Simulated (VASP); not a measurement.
# MoSeS (w_h.pb) in VASP: single point with PBEsol+D3(BJ)

Aim: the single point of MoSeS (w_h.pb) with PBEsol+D3(BJ).

Everything below comes from runs of VASP 6.6.1. Logs are shortened: lines on timing, memory, paths and dates and some standing lists are left out, and cuts for length are marked.

**1. The cell of the first run**

The cell holds a slab with vacuum, 3 atoms: a = 3.140 Å, b = 3.140 Å, c = 25.129 Å, α = 90.00°, β = 90.00°, γ = 120.00°.

**2. Single point, PBEsol+D3(BJ)**

The input, INCAR:

```
SYSTEM = MoSeS
ALGO = Normal
DIPOL = 0.5 0.5 0.647
EDIFF = 1E-6
ENCUT = 400
GGA = PS
GGA_COMPAT = .False.
IDIPOL = 3
ISIF = 2
ISMEAR = 0
IVDW = 12
LASPH = .True.
LCHARG = .True.
LDIPOL = .True.
LELF = .True.
LREAL = .False.
LVACPOTAV = .True.
LVHAR = .True.
LWAVE = .False.
NBANDS = 20
NELM = 120
NELMDL = -8
PREC = Accurate
SIGMA = 0.04
```

The input, KPOINTS:

```
k-points
0
Gamma
  12 12 1
  0 0 0
```

The input, POSCAR:

```
MoSeS
1.0
    1.5697548269      2.7188951156      0.0000000000
   -3.1395096538      0.0000000000      0.0000000000
    0.0000000000      0.0000000000     25.1291205147
S Mo Se
1 1 1
Direct
    0.3333333333      0.6666666667      0.5819952944
    1.0000000000      0.0000000000      0.6448306981
    0.3333333333      0.6666666667      0.7132167207
```

Potentials or basis: VASP PAW PBE potentials, release 64 (S, Mo_sv, Se).

Run with:

```sh
$ cat potpaw_PBE.64/S/POTCAR potpaw_PBE.64/Mo_sv/POTCAR potpaw_PBE.64/Se/POTCAR > POTCAR
$ mpirun -np 1 vasp_std > vasp.out
```

OUTCAR:

```text
SYSTEM = MoSeS
   EDIFF = 1E-6
   ENCUT = 400
   GGA = PS
   ISIF = 2
   ISMEAR = 0
   IVDW = 12
   LASPH = .True.
   LREAL = .False.
   NELM = 120
   NELMDL = -8
   PREC = Accurate
 IVDW          = 12

 ion  position               nearest neighbor table
   1  0.333  0.667  0.582-   2 2.40   2 2.40   2 2.40
   2  0.000  0.000  0.645-   1 2.40   1 2.40   1 2.40   3 2.50   3 2.50   3 2.50
   3  0.333  0.667  0.713-   2 2.50   2 2.50   2 2.50

  LATTYP: Found a hexagonal cell.
 ALAT       =     3.1395096538
 C/A-ratio  =     8.0041545610

  Lattice vectors:

 A1 = (   1.5697548269,   2.7188951156,   0.0000000000)
 A2 = (  -3.1395096538,   0.0000000000,   0.0000000000)
 A3 = (   0.0000000000,   0.0000000000,  25.1291205147)

Analysis of symmetry for initial positions (statically):
=====================================================================
 Subroutine PRICEL returns:
 Original cell was already a primitive cell.

 Routine SETGRP: Setting up the symmetry group for a
 hexagonal supercell.

 Subroutine GETGRP returns: Found  6 space group operations
 (whereof  6 operations were pure point group operations)
 out of a pool of 24 trial point group operations.

The static configuration has the point symmetry C_3v.

Analysis of symmetry for dynamics (positions and initial velocities):
=====================================================================
 Subroutine PRICEL returns:
 Original cell was already a primitive cell.

 Routine SETGRP: Setting up the symmetry group for a
 hexagonal supercell.

 Subroutine GETGRP returns: Found  6 space group operations
 (whereof  6 operations were pure point group operations)
 out of a pool of 24 trial point group operations.

The dynamic configuration has the point symmetry C_3v.

 Subroutine INISYM returns: Found  6 space group operations
 (whereof  6 operations are pure point group operations),
 and found     1 'primitive' translations

----------------------------------------------------------------------------------------

                                     Primitive cell

  volume of cell :     214.5021

  direct lattice vectors                    reciprocal lattice vectors
     1.569754827  2.718895116  0.000000000     0.000000000  0.367796461  0.000000000
    -3.139509654  0.000000000  0.000000000    -0.318521078  0.183898230  0.000000000
     0.000000000  0.000000000 25.129120515     0.000000000  0.000000000  0.039794469

[... 80 lines left out ...]
   LREAL  =      F    real-space projection
   EDIFFG = 0.1E-04   stopping-criterion for IOM
   NSW    =      0    number of steps for IOM
   IBRION =     -1    ionic relax: 0-MD 1-quasi-New 2-CG
   NFREE  =      0    steps in history (QN), initial steepest desc. (CG)
   ISIF   =      2    stress and relaxation
   ISYM   =      2    0-nonsym 1-usesym 2-fastsym
   POTIM  = 0.5000    time-step for ionic-motion
   TEBEG  =    0.0;   TEEND  =   0.0 temperature during run
   PSTRESS=    0.0 pullay stress
   NELECT =      26.0000    total number of electrons
   NUPDOWN=      -1.0000    fix difference up-down
   EMIN   =  10.00;   EMAX   =-10.00  energy-range for DOS
   EFERMI =   0.00;   METHOD = LEGACY
   ISMEAR =     0;   SIGMA  =   0.04  broadening in eV -4-tet -1-fermi 0-gaus
   EFERMI_NEDOS =   21; number of points for ismear=-14 and -15
   IALGO  =     38    algorithm
   IMIX   =      4    mixing-type and parameters
     AMIX     =   0.40;   BMIX     =  1.00
     AMIX_MAG =   1.60;   BMIX_MAG =  1.00
  volume/ion in A,a.u.               =      71.50       482.51
  Fermi-wavevector in a.u.,A,eV,Ry     =   0.810194  1.531044  8.931048  0.656414
  Thomas-Fermi vector in A             =   1.919324
   LORBIT       =      0    0 simple, 1 ext, 2 COOP (PROOUT), +10 PAW based schemes
   GGA     = PS    functional components
   LHFCALC =     F    Hartree Fock is set to
   AEXX    =    0.0000 exact exchange contribution
   IVDW    =    12    specifies the selected vdW correction
   LEPSILON=     F    determine dielectric tensor
   LRPA    =     F    only Hartree local field effects (RPA)
 non-spin polarized calculation
 Gauss-broadening in eV      SIGMA  =   0.04
  energy-cutoff  :      400.00
  volume of cell :      214.50
 maximum number of plane-waves:      3921
   NGX = 11   NGY = 11   NGZ = 81

 dipolmoment           0.000000      0.000000      0.000018 electrons x Angstroem

 number of electron      25.9999996 magnetization

 dipolmoment           0.000000      0.000000     -0.032736 electrons x Angstroem

 Free energy of the ion-electron system (eV)
  ---------------------------------------------------
  ext. energy  EPLUGINS =         0.00000000
  ---------------------------------------------------
  free energy    TOTEN  =       -22.43371833 eV

  energy without entropy =      -22.43371833  energy(sigma->0) =      -22.43371833

 E-fermi :  -2.0479     XC(G=0):  -3.2318

 val. band max:       -2.3954641980   @ k =   0.3333   0.3333   0.0000
 cond. band min:      -0.7931444686   @ k =   0.1667   0.1667   0.0000
 fundamental gap:      1.6023197294
 Fermi energy:        -2.0479324877

 k-point     1 :       0.0000    0.0000    0.0000
  band No.  band energies     occupation
      1     -63.0392      2.00000
      2     -37.2970      2.00000
      3     -36.9710      2.00000
      4     -36.9710      2.00000
      5     -16.9801      2.00000
      6     -15.6225      2.00000
[... 426 lines left out ...]
     19       4.7775      0.00000
     20       7.0020      0.00000

------------------------ aborting loop because EDIFF is reached ----------------------------------------

 Edisp (eV)   -0.82699

 E8    (eV) :    -0.5539

  FORCE on cell =-STRESS in cart. coord.  units (eV):
  Direction    XX          YY          ZZ          XY          YZ          ZX
  --------------------------------------------------------------------------------------
  -------------------------------------------------------------------------------------
  Total       0.63629     0.63629    -1.05476     0.00000     0.00000     0.00000
  in kB       4.75264     4.75264    -7.87833     0.00000     0.00000     0.00000
  external pressure =        0.54 kB  Pullay stress =        0.00 kB

 VOLUME and BASIS-vectors are now :
 -----------------------------------------------------------------------------
  energy-cutoff  :      400.00
  volume of cell :      214.50
      direct lattice vectors                 reciprocal lattice vectors
     1.569754827  2.718895116  0.000000000     0.000000000  0.367796461  0.000000000
    -3.139509654  0.000000000  0.000000000    -0.318521078  0.183898230  0.000000000
     0.000000000  0.000000000 25.129120515     0.000000000  0.000000000  0.039794469

 POSITION                                       TOTAL-FORCE (eV/Angst)
 -----------------------------------------------------------------------------------
     -1.56975      0.90630     14.62503         0.000000      0.000000      0.583924
      0.00000      0.00000     16.20403         0.000000      0.000000     -0.575845
     -1.56975      0.90630     17.92251        -0.000000     -0.000000     -0.008078
 -----------------------------------------------------------------------------------
    total drift:                                0.000000      0.000000      0.000301

  FREE ENERGIE OF THE ION-ELECTRON SYSTEM (eV)
  ---------------------------------------------------
  free  energy   TOTEN  =       -23.2607055515 eV

  energy  without entropy=      -23.2607055515  energy(sigma->0) =      -23.26070555

 vacuum level on the upper side and lower side of the slab         2.810         3.504
```

OSZICAR:

```text
N       E                     dE             d eps       ncg     rms          rms(c)
DAV:   1     0.125928413003E+03    0.12593E+03   -0.12166E+04  1064   0.822E+02
DAV:   2    -0.144991264903E+02   -0.14043E+03   -0.13721E+03  1072   0.198E+02
DAV:   3    -0.235533540081E+02   -0.90542E+01   -0.89893E+01  1012   0.461E+01
[... 18 lines left out ...]
DAV:  22    -0.224336932708E+02   -0.39070E-04   -0.17003E-06   852   0.357E-03    0.226E-03
DAV:  23    -0.224337040334E+02   -0.10763E-04   -0.17990E-07   744   0.143E-03    0.190E-03
DAV:  24    -0.224337155937E+02   -0.11560E-04   -0.44794E-07   728   0.172E-03    0.297E-04
DAV:  25    -0.224337174393E+02   -0.18456E-05   -0.39916E-08   660   0.603E-04    0.270E-04
DAV:  26    -0.224337183260E+02   -0.88674E-06   -0.21980E-08   576   0.436E-04
   1 F= -.23260706E+02 E0= -.23260706E+02  d E =-.516193E-36
```

stdout:

```text
POSCAR found type information on POSCAR S MoSe
 POSCAR found :  3 types and       3 ions
 scaLAPACK will be used
 -----------------------------------------------------------------------------
|                                                                             |
[... 23 lines left out ...]
|     field-free region was found. Please increase the size of  your cell     |
|     in the dimension of the dipole correction to obtain accurate            |
|     workfunction values.                                                    |
|                                                                             |
 -----------------------------------------------------------------------------
```

Wall time 1.9 min (1 thread of AMD EPYC 7R43 (Zen 3), shared host); peak memory 0.23 GiB.

Results:

| Item | Value |
| --- | --- |
| Free energy | -23.2607 eV |
| Largest force | 0.584 eV/Å |
| Band gap on the k mesh | 1.60 eV, indirect (least direct gap 1.96 eV) |
| Dispersion energy per atom | -0.276 eV |

Forces in eV/Å, atoms in the order of the input:
```
S    0.000  0.000  0.584
Mo   0.000  0.000 -0.576
Se   0.000  0.000 -0.008
```

Levels at points of the mesh, in eV from the valence-band top:
| k point | band 11 | band 12 | band 13 | band 14 | band 15 | band 16 |
| --- | --- | --- | --- | --- | --- | --- |
| (0.00, 0.00, 0.00) | -0.99 | -0.99 | -0.45 | 3.00 | 3.00 | 3.47 |
| (0.50, 0.00, 0.00) | -2.18 | -0.75 | -0.49 | 2.47 | 2.73 | 3.79 |

Caveat: the PAW data sets were made with another functional, which shifts forces and pressure a little.
